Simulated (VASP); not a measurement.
A run of VASP 6.6.1 is set up as follows.

INCAR

```
SYSTEM = MoS2
ALGO = Normal
DIPOL = 0.5 0.5 0.299
EDIFF = 1E-6
ENCUT = 400
GGA = PE
GGA_COMPAT = .FALSE.
IDIPOL = 3
ISIF = 2
ISMEAR = 1
LASPH = .TRUE.
LCHARG = .FALSE.
LDIPOL = .TRUE.
LREAL = .FALSE.
LWAVE = .FALSE.
NBANDS = 20
NELM = 120
NELMDL = -8
PREC = Accurate
SIGMA = 0.001
```

The input KPOINTS:

```
k-points
0
G
  6 6 1
  0 0 0
```

Contents of POSCAR:

```
MoS2
1.0
    3.2137650104      0.0000000000      0.0000000000
   -1.6068825052      2.7832021408      0.0000000000
    0.0000000000      0.0000000000     30.1028110312
Mo S
1 2
Direct
    0.0000000000      0.0000000000      0.2989754010
    0.3333333333      0.6666666667      0.3506585513
    0.6666666667      0.3333333333      0.2472922507
```

Potentials or basis: VASP PAW PBE potentials, release 64 (Mo_sv, S).

Command:

```bash
$ cat potpaw_PBE.64/Mo_sv/POTCAR potpaw_PBE.64/S/POTCAR > POTCAR
$ mpirun -np 1 vasp_std > vasp.out
```

Question: What does it give for the band gap on the k mesh?

Answer: Zero (bands 13 and 14 overlap by 0.85 eV).

Question: What does it give for the largest force?

Answer: 0.226 eV/Å.

Forces in eV/Å, atoms in the order of the input:
```
Mo   0.000  0.000  0.000
S    0.000  0.000  0.226
S    0.000  0.000 -0.226
```

Caveat: the k points lie up to 0.38 Å⁻¹ apart, too coarse for converged energies and pressures of a metal.

Timing: the PBE single point behind this (3 atoms in its input) needed 2.4 min of wall time on one MPI rank of Intel Xeon 8259CL. The host was shared, so the time is rough.
